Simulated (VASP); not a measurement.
# K4BeCl3 (Im-3m) in VASP: further runs

Runs on K4BeCl3. Level: PBE. Tasks: single point, relaxation of cell and atoms.

Everything below comes from runs of VASP 6.6.1. Logs are shortened: lines on timing, memory, paths and dates and some standing lists are left out, and cuts for length are marked.

### 1 The cell of the first run

The structure is cubic, space group Im-3m (No. 229). Conventional cell: a = 6.659 Å, b = 6.659 Å, c = 6.659 Å, α = 90.00°, β = 90.00°, γ = 90.00°. Within 3.8 Å of K (site symmetry -3m) lie 2 Be at 2.88 Å and 6 Cl at 2.88 Å and 6 K at 3.33 Å. Within 3.8 Å of Be (site symmetry m-3m) lie 8 K at 2.88 Å and 6 Cl at 3.33 Å. Cl (site symmetry 4/mmm) has 8 K at 2.88 Å and 2 Be at 3.33 Å and 4 Cl at 3.33 Å within 3.8 Å.

The cell was generated, and may not be a known phase.

### 2 Single point, PBE

Contents of INCAR:

```
SYSTEM = K4BeCl3
PREC = Accurate
ENCUT = 520
EDIFF = 1E-6
ISMEAR = 0
SIGMA = 0.1
LREAL = .FALSE.
LASPH = .TRUE.
NELM = 80
ALGO = Normal
ISIF = 2
LWAVE = .FALSE.
LCHARG = .FALSE.
GGA = PE
NBANDS = 40
```

Contents of KPOINTS:

```
Automatic mesh
0
G
  4 4 4
  0 0 0
```

Contents of POSCAR:

```
K4BeCl3
1.0
   -3.3294614500      3.3294614500      3.3294614500
    3.3294614500     -3.3294614500      3.3294614500
    3.3294614500      3.3294614500     -3.3294614500
K Be Cl
4 1 3
Direct
    0.5000000000      0.5000000000      0.5000000000
    0.0000000000      0.0000000000      0.5000000000
    0.0000000000      0.5000000000      0.0000000000
    0.5000000000      0.0000000000      0.0000000000
    0.0000000000      0.0000000000      0.0000000000
    0.0000000000      0.5000000000      0.5000000000
    0.5000000000      0.0000000000      0.5000000000
    0.5000000000      0.5000000000      0.0000000000
```

Potentials or basis: VASP PAW PBE potentials, release 64 (K_sv, Be, Cl).

Started as:

```
cat potpaw_PBE.64/K_sv/POTCAR potpaw_PBE.64/Be/POTCAR potpaw_PBE.64/Cl/POTCAR > POTCAR
mpirun -np 1 vasp_std > vasp.out
```

OUTCAR:

```text
SYSTEM = K4BeCl3
   PREC = Accurate
   ENCUT = 520
   EDIFF = 1E-6
   ISMEAR = 0
   LREAL = .FALSE.
   LASPH = .TRUE.
   NELM = 80
   ISIF = 2
   GGA = PE

 ion  position               nearest neighbor table
   1  0.500  0.500  0.500-   5 2.88   6 2.88   7 2.88   8 2.88   8 2.88   7 2.88   6 2.88   5 2.88
                             4 3.33   4 3.33   2 3.33   3 3.33   2 3.33   3 3.33
   2  0.000  0.000  0.500-   5 2.88   6 2.88   7 2.88   8 2.88   5 2.88   6 2.88   7 2.88   8 2.88
                             4 3.33   3 3.33   1 3.33   4 3.33   1 3.33   3 3.33
   3  0.000  0.500  0.000-   5 2.88   6 2.88   7 2.88   8 2.88   6 2.88   5 2.88   8 2.88   7 2.88
                             4 3.33   2 3.33   1 3.33   1 3.33   4 3.33   2 3.33
   4  0.500  0.000  0.000-   5 2.88   6 2.88   7 2.88   8 2.88   7 2.88   8 2.88   5 2.88   6 2.88
                             3 3.33   1 3.33   1 3.33   2 3.33   3 3.33   2 3.33
   5  0.000  0.000  0.000-   1 2.88   2 2.88   3 2.88   4 2.88   2 2.88   3 2.88   4 2.88   1 2.88

   6  0.000  0.500  0.500-   1 2.88   2 2.88   3 2.88   4 2.88   3 2.88   2 2.88   1 2.88   4 2.88

   7  0.500  0.000  0.500-   1 2.88   2 2.88   3 2.88   4 2.88   4 2.88   1 2.88   2 2.88   3 2.88

   8  0.500  0.500  0.000-   1 2.88   2 2.88   3 2.88   4 2.88   1 2.88   4 2.88   3 2.88   2 2.88

  LATTYP: Found a body centered cubic cell.
 ALAT       =     6.6589229000

  Lattice vectors:

 A1 = (  -3.3294614500,   3.3294614500,   3.3294614500)
 A2 = (   3.3294614500,  -3.3294614500,   3.3294614500)
 A3 = (   3.3294614500,   3.3294614500,  -3.3294614500)

Analysis of symmetry for initial positions (statically):
=====================================================================
 Subroutine PRICEL returns:
 Original cell was already a primitive cell.

 Routine SETGRP: Setting up the symmetry group for a
 body centered cubic supercell.

 Subroutine GETGRP returns: Found 48 space group operations
 (whereof 48 operations were pure point group operations)
 out of a pool of 48 trial point group operations.

The static configuration has the point symmetry O_h .

Analysis of symmetry for dynamics (positions and initial velocities):
=====================================================================
 Subroutine PRICEL returns:
 Original cell was already a primitive cell.

 Routine SETGRP: Setting up the symmetry group for a
 body centered cubic supercell.

 Subroutine GETGRP returns: Found 48 space group operations
 (whereof 48 operations were pure point group operations)
 out of a pool of 48 trial point group operations.

The dynamic configuration has the point symmetry O_h .

[... 101 lines left out ...]
   POTIM  = 0.5000    time-step for ionic-motion
   TEBEG  =    0.0;   TEEND  =   0.0 temperature during run
   PSTRESS=    0.0 pullay stress
   NELECT =      59.0000    total number of electrons
   NUPDOWN=      -1.0000    fix difference up-down
   EMIN   =  10.00;   EMAX   =-10.00  energy-range for DOS
   EFERMI =   0.00;   METHOD = LEGACY
   ISMEAR =     0;   SIGMA  =   0.10  broadening in eV -4-tet -1-fermi 0-gaus
   EFERMI_NEDOS =   21; number of points for ismear=-14 and -15
   IALGO  =     38    algorithm
   IMIX   =      4    mixing-type and parameters
     AMIX     =   0.40;   BMIX     =  1.00
     AMIX_MAG =   1.60;   BMIX_MAG =  1.00
  volume/ion in A,a.u.               =      18.45       124.53
  Fermi-wavevector in a.u.,A,eV,Ry     =   1.205864  2.278752 19.784327  1.454107
  Thomas-Fermi vector in A             =   2.341548
   LORBIT       =      0    0 simple, 1 ext, 2 COOP (PROOUT), +10 PAW based schemes
   GGA     = PE    functional components
   LHFCALC =     F    Hartree Fock is set to
   AEXX    =    0.0000 exact exchange contribution
   IVDW    =     0    specifies the selected vdW correction
   LEPSILON=     F    determine dielectric tensor
   LRPA    =     F    only Hartree local field effects (RPA)
 non-spin polarized calculation
 Gauss-broadening in eV      SIGMA  =   0.10
  energy-cutoff  :      520.00
  volume of cell :      147.63
 maximum number of plane-waves:      4028
 NGX is ok and might be reduce to    48

 number of electron      58.9999994 magnetization

 Free energy of the ion-electron system (eV)
  ---------------------------------------------------
  ext. energy  EPLUGINS =         0.00000000
  ---------------------------------------------------
  free energy    TOTEN  =       -17.35424402 eV

  energy without entropy =      -17.32696130  energy(sigma->0) =      -17.34060266

 E-fermi :   5.4287     XC(G=0):  -9.8790

 val. band max:        5.3920475460   @ k =   0.2500   0.2500   0.0000
 cond. band min:       5.5775103666   @ k =   0.2500   0.2500   0.2500
 fundamental gap:      0.1854628205
 Fermi energy:         5.4287391309

 k-point     1 :       0.0000    0.0000    0.0000
  band No.  band energies     occupation
      1     -26.1993      2.00000
      2     -25.9893      2.00000
      3     -25.9893      2.00000
      4     -25.9893      2.00000
      5     -12.1720      2.00000
      6     -11.6878      2.00000
[... 333 lines left out ...]
     39      11.9842      0.00000
     40      11.9842      0.00000

------------------------ aborting loop because EDIFF is reached ----------------------------------------

  FORCE on cell =-STRESS in cart. coord.  units (eV):
  Direction    XX          YY          ZZ          XY          YZ          ZX
  --------------------------------------------------------------------------------------
  -------------------------------------------------------------------------------------
  Total       19.5766802     19.5766802     19.5766802     -0.0000000     -0.0000000     -0.0000000
  in kB      212.4553471    212.4553471    212.4553471     -0.0000000     -0.0000000     -0.0000000
  external PRESSURE =     212.4553471 kB  Pullay stress =       0.0000000 kB

 VOLUME and BASIS-vectors are now :
 -----------------------------------------------------------------------------
  energy-cutoff  :      520.00
  volume of cell :      147.63
      direct lattice vectors                 reciprocal lattice vectors
    -3.329461450  3.329461450  3.329461450     0.000000000  0.150174437  0.150174437
     3.329461450 -3.329461450  3.329461450     0.150174437  0.000000000  0.150174437
     3.329461450  3.329461450 -3.329461450     0.150174437  0.150174437  0.000000000

 POSITION                                       TOTAL-FORCE (eV/Angst)
 -----------------------------------------------------------------------------------
      1.66473      1.66473      1.66473         0.000000     -0.000000     -0.000000
      1.66473      1.66473     -1.66473         0.000000     -0.000000     -0.000000
      1.66473     -1.66473      1.66473        -0.000000      0.000000     -0.000000
     -1.66473      1.66473      1.66473         0.000000     -0.000000     -0.000000
      0.00000      0.00000      0.00000         0.000000     -0.000000      0.000000
      3.32946      0.00000      0.00000        -0.000000      0.000000     -0.000000
      0.00000      3.32946      0.00000        -0.000000      0.000000      0.000000
      0.00000      0.00000      3.32946        -0.000000      0.000000      0.000000
 -----------------------------------------------------------------------------------
    total drift:                                0.000000      0.000000     -0.000000

  FREE ENERGIE OF THE ION-ELECTRON SYSTEM (eV)
  ---------------------------------------------------
  free  energy   TOTEN  =       -17.3542440244 eV

  energy  without entropy=      -17.3269612956  energy(sigma->0) =      -17.34060266
```

OSZICAR:

```text
N       E                     dE             d eps       ncg     rms          rms(c)
DAV:   1     0.496766184075E+03    0.49677E+03   -0.28232E+04   640   0.138E+03
DAV:   2     0.204909071904E+02   -0.47628E+03   -0.45984E+03   768   0.388E+02
DAV:   3    -0.168351708341E+02   -0.37326E+02   -0.37105E+02   936   0.948E+01
DAV:   4    -0.181490778163E+02   -0.13139E+01   -0.13090E+01   976   0.157E+01
DAV:   5    -0.182023514204E+02   -0.53274E-01   -0.53059E-01   912   0.253E+00    0.134E+01
DAV:   6    -0.174391480568E+02    0.76320E+00   -0.14239E+00   760   0.513E+00    0.101E+01
DAV:   7    -0.173546091383E+02    0.84539E-01   -0.10547E+00   816   0.400E+00    0.409E+00
DAV:   8    -0.173552275342E+02   -0.61840E-03   -0.24685E-01   816   0.266E+00    0.112E+00
DAV:   9    -0.173538082502E+02    0.14193E-02   -0.16467E-02   848   0.643E-01    0.380E-01
DAV:  10    -0.173542988132E+02   -0.49056E-03   -0.18671E-03   864   0.229E-01    0.169E-01
DAV:  11    -0.173542440614E+02    0.54752E-04   -0.26554E-04   928   0.813E-02    0.190E-02
DAV:  12    -0.173542425571E+02    0.15044E-05   -0.28243E-05   776   0.246E-02    0.742E-03
DAV:  13    -0.173542438327E+02   -0.12756E-05   -0.13032E-06   584   0.605E-03    0.391E-03
DAV:  14    -0.173542440244E+02   -0.19176E-06   -0.39724E-07   512   0.449E-03
   1 F= -.17354244E+02 E0= -.17340603E+02  d E =-.272827E-01
```

Wall time 50 s (1 thread of Intel Xeon Platinum 8559C (Emerald Rapids), shared host); peak memory 0.32 GiB.

What came out:

* Free energy: -17.3542 eV
* Pressure: 21.2 GPa
* Band gap on the k mesh: zero (an odd number of electrons rules out a gap without spin polarisation)

Caveat: the cell stands under pressure.

### 3 Single point, PBE

This run uses another cell than the first one, of 29.50 Å³/atom.

Contents of INCAR:

```
SYSTEM = K4BeCl3
PREC = Accurate ; ENCUT = 520
EDIFF = 1E-6 ; ISMEAR = 0
SIGMA = 0.1 ; LREAL = .FALSE.
LASPH = .TRUE. ; NELM = 60
ALGO = Normal ; ISIF = 2
LWAVE = .FALSE. ; LCHARG = .FALSE.
GGA = PE ; NBANDS = 40
```

KPOINTS is that of step 2.

Changes to POSCAR since step 2:

```diff
@@ -2,5 +2,5 @@
 1.0
-   -3.3294614500      3.3294614500      3.3294614500
-    3.3294614500     -3.3294614500      3.3294614500
-    3.3294614500      3.3294614500     -3.3294614500
+   -3.8929618272      3.8929618272      3.8929618272
+    3.8929618272     -3.8929618272      3.8929618272
+    3.8929618272      3.8929618272     -3.8929618272
 K Be Cl
```

Potentials or basis: VASP PAW PBE potentials, release 64 (K_sv, Be, Cl).

Started as:

```
cat potpaw_PBE.64/K_sv/POTCAR potpaw_PBE.64/Be/POTCAR potpaw_PBE.64/Cl/POTCAR > POTCAR
mpirun -np 1 vasp_std > vasp.out
```

Run time: 62 s. Hardware: 1 thread of Intel Xeon Platinum 8559C (Emerald Rapids), shared host; peak memory 0.37 GiB.

It converged, with:

```
Free energy            : -21.2908 eV
Pressure               : 0.3 GPa
Band gap on the k mesh : zero (an odd number of electrons rules out a gap without spin polarisation)
```

Levels at points of the mesh, in eV from the Fermi level:
| k point | band 26 | band 27 | band 28 | band 29 | band 30 | band 31 | band 32 | band 33 |
| --- | --- | --- | --- | --- | --- | --- | --- | --- |
| (0.00, 0.00, 0.00) | -3.76 | -3.76 | -3.76 | -3.55 | 1.12 | 1.12 | 1.12 | 1.89 |
| (0.50, 0.00, 0.00) | -4.37 | -4.33 | -3.81 | -2.69 | -0.28 | 0.49 | 0.61 | 3.39 |
| (0.50, 0.50, 0.50) | -3.85 | -3.85 | -3.85 | -2.88 | 0.29 | 0.29 | 0.29 | 3.84 |

### 4 Relaxation of cell and atoms, PBE

Contents of INCAR:

```
  ALGO = Normal
  EDIFF = 1E-7
  EDIFFG = -0.04
  ENCUT = 600
  GGA = PE
  IBRION = 2
  ISIF = 3
  ISMEAR = 0
  LASPH = True
  LCHARG = False
  LREAL = False
  LWAVE = False
  NELM = 100
  NSW = 90
  PREC = Accurate
  SIGMA = 0.1
```

Contents of KPOINTS:

```
k-points
0
Gamma
  4 4 4
```

Changes to POSCAR since step 3:

```diff
@@ -2,5 +2,5 @@
 1.0
-   -3.8929618272      3.8929618272      3.8929618272
-    3.8929618272     -3.8929618272      3.8929618272
-    3.8929618272      3.8929618272     -3.8929618272
+   -3.3294614500      3.3294614500      3.3294614500
+    3.3294614500     -3.3294614500      3.3294614500
+    3.3294614500      3.3294614500     -3.3294614500
 K Be Cl
```

Potentials or basis: VASP PAW PBE potentials, release 64 (K_sv, Be, Cl).

Started as:

```
cat potpaw_PBE.64/K_sv/POTCAR potpaw_PBE.64/Be/POTCAR potpaw_PBE.64/Cl/POTCAR > POTCAR
mpirun -np 1 vasp_std > vasp.out
```

OUTCAR:

```text
EDIFF = 1E-7
   EDIFFG = -0.04
   ENCUT = 600
   GGA = PE
   IBRION = 2
   ISIF = 3
   ISMEAR = 0
   LASPH = True
   LREAL = False
   NELM = 100
   NSW = 90
   PREC = Accurate

 ion  position               nearest neighbor table
   1  0.500  0.500  0.500-   5 2.88   6 2.88   7 2.88   8 2.88   8 2.88   7 2.88   6 2.88   5 2.88
                             4 3.33   4 3.33   2 3.33   3 3.33   2 3.33   3 3.33
   2  0.000  0.000  0.500-   5 2.88   6 2.88   7 2.88   8 2.88   5 2.88   6 2.88   7 2.88   8 2.88
                             4 3.33   3 3.33   1 3.33   4 3.33   1 3.33   3 3.33
   3  0.000  0.500  0.000-   5 2.88   6 2.88   7 2.88   8 2.88   6 2.88   5 2.88   8 2.88   7 2.88
                             4 3.33   2 3.33   1 3.33   1 3.33   4 3.33   2 3.33
   4  0.500  0.000  0.000-   5 2.88   6 2.88   7 2.88   8 2.88   7 2.88   8 2.88   5 2.88   6 2.88
                             3 3.33   1 3.33   1 3.33   2 3.33   3 3.33   2 3.33
   5  0.000  0.000  0.000-   1 2.88   2 2.88   3 2.88   4 2.88   2 2.88   3 2.88   4 2.88   1 2.88

   6  0.000  0.500  0.500-   1 2.88   2 2.88   3 2.88   4 2.88   3 2.88   2 2.88   1 2.88   4 2.88

   7  0.500  0.000  0.500-   1 2.88   2 2.88   3 2.88   4 2.88   4 2.88   1 2.88   2 2.88   3 2.88

   8  0.500  0.500  0.000-   1 2.88   2 2.88   3 2.88   4 2.88   1 2.88   4 2.88   3 2.88   2 2.88

  LATTYP: Found a body centered cubic cell.
 ALAT       =     6.6589229000

  Lattice vectors:

 A1 = (  -3.3294614500,   3.3294614500,   3.3294614500)
 A2 = (   3.3294614500,  -3.3294614500,   3.3294614500)
 A3 = (   3.3294614500,   3.3294614500,  -3.3294614500)

Analysis of symmetry for initial positions (statically):
=====================================================================
 Subroutine PRICEL returns:
 Original cell was already a primitive cell.

[... 159 lines left out ...]

 Free energy of the ion-electron system (eV)
  ---------------------------------------------------
  ext. energy  EPLUGINS =         0.00000000
  ---------------------------------------------------
  free energy    TOTEN  =       -17.35500748 eV

  energy without entropy =      -17.32772470  energy(sigma->0) =      -17.34136609

 E-fermi :   5.4288     XC(G=0):  -9.8788

 val. band max:        5.3921227477   @ k =   0.2500   0.2500   0.0000
 cond. band min:       5.5775779359   @ k =   0.2500   0.2500   0.2500
 fundamental gap:      0.1854551882
 Fermi energy:         5.4288125535

 k-point     1 :       0.0000    0.0000    0.0000
  band No.  band energies     occupation
      1     -26.1992      2.00000
      2     -25.9893      2.00000
      3     -25.9893      2.00000
      4     -25.9893      2.00000
      5     -12.1716      2.00000
      6     -11.6874      2.00000
[... 460 lines left out ...]
--------------------------------------- Ionic step        5  -------------------------------------------

 number of electron      58.9999994 magnetization

 Free energy of the ion-electron system (eV)
  ---------------------------------------------------
  ext. energy  EPLUGINS =         0.00000000
  ---------------------------------------------------
  free energy    TOTEN  =       -21.26773144 eV

  energy without entropy =      -21.23811984  energy(sigma->0) =      -21.25292564

 E-fermi :   2.2297     XC(G=0):  -7.7308

 val. band max:        2.1704151763   @ k =   0.2500   0.2500   0.0000
 cond. band min:       2.2350738493   @ k =   0.5000   0.5000   0.2500
 fundamental gap:      0.0646586731
 Fermi energy:         2.2297465864

 k-point     1 :       0.0000    0.0000    0.0000
  band No.  band energies     occupation
      1     -29.4721      2.00000
      2     -29.4441      2.00000
      3     -29.4441      2.00000
      4     -29.4441      2.00000
      5     -13.8103      2.00000
      6     -13.6447      2.00000
[... 328 lines left out ...]
  FREE ENERGIE OF THE ION-ELECTRON SYSTEM (eV)
  ---------------------------------------------------
  free  energy   TOTEN  =       -21.2677314352 eV

  energy  without entropy=      -21.2381198386  energy(sigma->0) =      -21.25292564

 reached required accuracy - stopping structural energy minimisation
```

CONTCAR:

```text
K4BeCl3
   1.00000000000000
    -3.9250900516141023    3.9250900516141018    3.9250900516141023
     3.9250900516141023   -3.9250900516141018    3.9250900516141023
     3.9250900516141023    3.9250900516141018   -3.9250900516141023
  K               Be              Cl
     4     1     3
Direct
     0.5000000000000000    0.5000000000000000    0.5000000000000000
     0.0000000000000000    0.0000000000000000    0.5000000000000000
     0.0000000000000000    0.5000000000000000    0.0000000000000000
     0.5000000000000000    0.0000000000000000    0.0000000000000000
     0.0000000000000000    0.0000000000000000    0.0000000000000000
     0.0000000000000000    0.5000000000000000    0.5000000000000000
     0.5000000000000000    0.0000000000000000    0.5000000000000000
     0.5000000000000000    0.5000000000000000    0.0000000000000000

  0.00000000E+00  0.00000000E+00  0.00000000E+00
  0.00000000E+00  0.00000000E+00  0.00000000E+00
  0.00000000E+00  0.00000000E+00  0.00000000E+00
  0.00000000E+00  0.00000000E+00  0.00000000E+00
  0.00000000E+00  0.00000000E+00  0.00000000E+00
  0.00000000E+00  0.00000000E+00  0.00000000E+00
  0.00000000E+00  0.00000000E+00  0.00000000E+00
  0.00000000E+00  0.00000000E+00  0.00000000E+00
```

It took 3.5 min on 1 thread of Intel Xeon Platinum 8559C (Emerald Rapids), shared host; peak memory 0.34 GiB.

What came out:

| Item | Value |
| --- | --- |
| Free energy | -21.2677 eV |
| Relaxed volume | 30.24 Å³/atom |
| Relaxed cell | a = 6.798 Å, b = 6.798 Å, c = 6.798 Å, α = 109.47°, β = 109.47°, γ = 109.47° |
| Space group after relaxing (to 0.1 Å) | Im-3m (No. 229) |
| Energy gained by relaxing | 489.1 meV/atom |
| Ionic steps | 5 |
| Pressure after relaxing | -0.1 GPa |
| Band gap on the k mesh | zero (an odd number of electrons rules out a gap without spin polarisation) |

Step by step:
```
step  energy change (eV)  largest force (eV/Å)  pressure (GPa)  volume (Å³)
   1              0.0000                0.0000           21.30       147.63
   2             -3.6364                0.0000            3.06       206.49
   3             -3.8550                0.0000            1.21       223.39
   4             -3.8487                0.0000           -0.96       259.90
   5             -3.9127                0.0000           -0.12       241.88
```

Final structure:
```
CELL_PARAMETERS angstrom
-3.92509 3.92509 3.92509
3.92509 -3.92509 3.92509
3.92509 3.92509 -3.92509
ATOMIC_POSITIONS crystal
K 0.50000 0.50000 0.50000
K 0.00000 0.00000 0.50000
K 0.00000 0.50000 0.00000
K 0.50000 0.00000 0.00000
Be 0.00000 0.00000 0.00000
Cl 0.00000 0.50000 0.50000
Cl 0.50000 0.00000 0.50000
Cl 0.50000 0.50000 0.00000
```

Caveat: the volume moved by over 15 % at a fixed basis, so the end points are rough.

### 5 Overview

```tsv
task	cell	cutoff (eV)	gap on the mesh (eV)	pressure (GPa)
single point	a = 5.767 Å, angles 109.5°, 8 atoms	520	none	21.2
single point	a = 6.743 Å, angles 109.5°, 8 atoms	520	none	0.3
relaxation of cell and atoms	relaxed from a = 5.767 Å, angles 109.5°, 8 atoms	600	none	-0.1
```

Alike in all rows: level PBE; potentials or basis VASP PAW PBE potentials, release 64 (K_sv, Be, Cl); no spin polarisation; k mesh 4 × 4 × 4; smearing gaussian 0.1 eV.

Caveats: the cell stands under pressure (at least some runs); the volume moved by over 15 % at a fixed basis, so the end points are rough (at least some runs).

Absolute energies hang on the potentials; compare differences alone.

The gap in the log of VASP goes by the Fermi energy; the results here count the filled bands.